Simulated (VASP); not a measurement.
Here is a VASP 6.6.1 calculation.

INCAR

```
SYSTEM = Sn
PREC = Accurate ; ENCUT = 520
EDIFF = 1E-6 ; ISMEAR = -1
SIGMA = 0.1 ; LREAL = .False.
LASPH = .True. ; NELM = 100
ALGO = Normal ; ISIF = 2
LWAVE = .False. ; LCHARG = .False.
GGA = B5 ; ALDAX = 1.0
AGGAX = 1.0 ; AGGAC = 1.0
ALDAC = 0.0 ; NBANDS = 66
```

The input KPOINTS:

```
Automatic mesh
0
Gamma
  6 6 6
  0 0 0
```

File POSCAR:

```
Sn
1.0
    6.3443956457      0.0000000000      0.0000000000
    0.0000000000      6.3443956457      0.0000000000
    0.0000000000      0.0000000000      6.3443956457
Sn
8
Direct
    0.0000000000      0.0000000000      0.0000000000
    0.5000000000      0.5000000000      0.5000000000
    0.2500000000      1.0000000000      0.5000000000
    0.7500000000      1.0000000000      0.5000000000
    0.5000000000      0.2500000000      0.0000000000
    0.5000000000      0.7500000000      1.0000000000
    1.0000000000      0.5000000000      0.2500000000
    0.0000000000      0.5000000000      0.7500000000
```

Potentials or basis: VASP PAW PBE potentials, release 64 (Sn_d).

Run with:

```bash
$ cat potpaw_PBE.64/Sn_d/POTCAR > POTCAR
$ mpirun -np 1 vasp_std > vasp.out
```

Question: What does it give for the pressure?

Answer: -0.3 GPa.

Question: Estimate the band gap on the k mesh.

Answer: Zero (bands 56 and 57 overlap by 1.44 eV).

Caveat: the PAW data sets were made with another functional, which shifts forces and pressure a little; spin-orbit coupling is left out, which moves the levels of the heavy elements.

Time and hardware: the BLYP single point behind this (8 atoms in its input) needed 6.2 min of wall time on one MPI rank of Intel Xeon Platinum 8259CL (Skylake/Cascade Lake). The host was shared with other jobs, which can slow a run.
